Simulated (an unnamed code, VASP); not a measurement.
One calculation of Te, two programs

```
CELL_PARAMETERS angstrom
3.93960 0.00000 0.00000
-1.96980 3.41180 0.00000
0.00000 0.00000 4.22520
ATOMIC_POSITIONS crystal
Te 0.33333 0.66667 0.25000
Te 0.66667 0.33333 0.75000
```

Alike in both runs: task single point; functional revPBE; k mesh 10 × 10 × 8; occupations fermi-dirac, width 0.1 eV; no spin polarisation.

```csv
,VASP,unnamed code
version,VASP 6.6.1,unnamed code
potentials or method,"VASP PAW PBE potentials, release 64 (Te)","plane waves (420 eV) with PAW, scalar-relativistic"
plane-wave cutoff (eV),520,420
valence electrons in the cell,12,32
```

The unnamed code gave:

| Item | Value |
| --- | --- |
| pressure (GPa) | 7.7 |
| traceless stress, the component that is largest in VASP (GPa) | 2.75 |

Question: Estimate VASP's values.

Answer: Pressure (GPa): 7.6; traceless stress, the component that is largest in VASP (GPa): 2.75.

VASP's potentials were made for PBE, not for revPBE. With one functional, cell and mesh, what is left measures potentials, basis and numerics. VASP's potentials hold 12 valence electrons a cell and the unnamed code's 32, so a difference there can come from the potentials and not from the codes.

Spin-orbit coupling is off throughout.
